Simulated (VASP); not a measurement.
Here is a VASP 6.6.1 calculation.

Contents of INCAR:

```
ALGO     = Normal         # electronic algorithm
EDIFF    = 1E-6           # SCF threshold, eV
EDIFFG   = -0.01          # ionic threshold
ENCUT    = 600            # plane-wave cutoff, eV
GGA      = PS             # functional
IBRION   = 2              # ionic algorithm
ISIF     = 4              # what is computed and relaxed
ISMEAR   = 0              # smearing method
LASPH    = True           # aspherical terms in the spheres
LCHARG   = False          # write CHGCAR
LREAL    = False          # projectors in reciprocal space
LWAVE    = False          # write WAVECAR
NELM     = 100            # most SCF steps
NSW      = 60             # ionic steps
PREC     = Accurate       # precision mode
SIGMA    = 0.05           # smearing width, eV
```

File KPOINTS:

```
k-points
0
Gamma
  6 6 6
```

Contents of POSCAR:

```
RaS
1.0
    2.0876086981     -6.0853019425      0.0000000000
    2.0876086981      6.0853019425      0.0000000000
    0.0000000000      0.0000000000      5.0034404168
Ra S
2 2
Direct
    0.8815712715      0.1184287285      0.2500000000
    0.1184287285      0.8815712715      0.7500000000
    0.6218773953      0.3781226047      0.2500000000
    0.3781226047      0.6218773953      0.7500000000
```

Potentials or basis: VASP PAW PBE potentials, release 64 (Ra_sv, S).

Launch:

```bash
$ cat potpaw_PBE.64/Ra_sv/POTCAR potpaw_PBE.64/S/POTCAR > POTCAR
$ mpirun -np 1 vasp_std > vasp.out
```

**Question.** Predict the band gap on the k mesh.

**Answer.** 2.12 eV (least direct gap 2.15 eV).

Forces on the atoms (eV/Å):
```
Ra   0.000  0.007  0.000
Ra   0.000 -0.007  0.000
S    0.000 -0.004  0.000
S    0.000  0.004  0.000
```

Caveat: the PAW data sets were made with another functional, which shifts forces and pressure a little; spin-orbit coupling is left out, which moves the levels of the heavy elements. A k mesh can miss the band edges.

Time and hardware: the PBEsol cell relaxation behind this (4 atoms in its input) took 11 min of wall time on one MPI rank of AMD EPYC 9R45 (Zen 5). The host was shared with other jobs, which can slow a run.
